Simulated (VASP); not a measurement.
## HfW14 (a cell with a defect): single point with PBE

System: HfW14 (a cell with a defect).

```
W Hf
1.0
     6.36841    0.00000    0.00000
     0.00000    6.36841    0.00000
     0.00000    0.00000    6.36841
W Hf
14 1
Direct
  0.99599 0.99645 0.99689
  0.00404 0.00447 0.49377
  0.24144 0.24187 0.75761
  0.00405 0.49331 0.00494
  0.24143 0.75720 0.24233
  0.99205 0.50016 0.50062
  0.24425 0.74790 0.74836
  0.49287 0.00447 0.00492
  0.75671 0.24188 0.24233
  0.49974 0.99251 0.50062
  0.74746 0.24471 0.74836
  0.49974 0.50015 0.99295
  0.74746 0.74790 0.24514
  0.74814 0.74860 0.74902
  0.47811 0.47858 0.47901
```

```json
{"Program": "VASP 6.6.1", "Task": "single point", "Functional": "PBE", "Potentials or basis": "VASP PAW PBE potentials, release 64 (W_sv, Hf_pv)", "Cutoff": "400 eV", "k mesh": "3 × 3 × 3", "Occupations": "methfessel-paxton, width 0.1 eV", "Spin": "no spin polarisation"}
```

| Property | Result |
| --- | --- |
| Pressure | -1.7 GPa |
| Largest force | 0.037 eV/Å |
| Band gap on the k mesh | zero (bands 103 and 104 overlap by 1.06 eV) |

Forces on the atoms (eV/Å):
```
W    0.006  0.005  0.006
W    0.005  0.007  0.000
W    0.020  0.020 -0.021
W    0.004  0.001  0.005
W    0.020 -0.024  0.020
W    0.016 -0.009 -0.010
W    0.011 -0.016 -0.017
W    0.000  0.006  0.005
W   -0.021  0.020  0.020
W   -0.012  0.015 -0.011
W   -0.016  0.011 -0.017
W   -0.011 -0.009  0.015
W   -0.017 -0.016  0.011
W   -0.010 -0.012 -0.008
Hf   0.002  0.002  0.002
```

Stress tensor (GPa, compression positive):
```
-1.68 -1.34 -1.34
-1.34 -1.67 -1.34
-1.34 -1.34 -1.68
```

Levels at points of the mesh, in eV from the Fermi level:
| k point | band 100 | band 101 | band 102 | band 103 | band 104 | band 105 | band 106 | band 107 | band 108 | band 109 |
| --- | --- | --- | --- | --- | --- | --- | --- | --- | --- | --- |
| (0.00, 0.00, 0.00) | 0.03 | 0.08 | 0.38 | 0.38 | 0.41 | 1.06 | 1.06 | 1.08 | 1.21 | 1.23 |

It took 7.3 min on 1 thread of Intel Xeon 8259CL, on a shared host, peak memory 0.37 GiB.

Caveat: spin-orbit coupling is left out, which moves the levels of the heavy elements.
